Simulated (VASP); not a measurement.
Input of a VASP 6.6.1 run:

Contents of INCAR:

```
SYSTEM = MnI
PREC = Accurate
ENCUT = 520
EDIFF = 1E-6
ISMEAR = 0
SIGMA = 0.1
LREAL = .FALSE.
LASPH = .TRUE.
NELM = 150
ALGO = Normal
ISIF = 2
LWAVE = .FALSE.
LCHARG = .TRUE.
ISPIN = 2
MAGMOM = 4 4 0 0
LORBIT = 11
LMAXMIX = 4
GGA = PE
LELF = .TRUE.
LVHAR = .TRUE.
NBANDS = 32
```

KPOINTS

```
Automatic mesh
0
G
  6 6 4
  0 0 0
```

POSCAR

```
MnI
1.0
    5.7233498846     -0.0000000032      0.0000000000
   -2.8616749395      4.9565663964      0.0000000000
    0.0000000000      0.0000000000      5.3711753350
Mn I
2 2
Direct
    0.0000000000      0.0000000000      0.2442010854
    0.0000000000      0.0000000000      0.7557989146
    0.3333333333      0.6666666667      0.0000000000
    0.6666666667      0.3333333333      0.0000000000
```

Potentials or basis: VASP PAW PBE potentials, release 64 (Mn_pv, I).

Run with:

```sh
$ cat potpaw_PBE.64/Mn_pv/POTCAR potpaw_PBE.64/I/POTCAR > POTCAR
$ mpirun -np 1 vasp_std > vasp.out
```

(1) Estimate the site moments.

(2) Predict the pressure.

(3) What does it give for the net moment?

(4) Estimate the largest force.

Results:

(1) Mn +4.28; I +0.03 μB.

(2) 0.0 GPa.

(3) 9.63 μB per cell.

(4) 0.035 eV/Å.

The PBE single point behind this (4 atoms in its input) took 4 min (wall time) on one MPI rank of Intel Xeon (Emerald Rapids). The host was shared, so the time is rough.
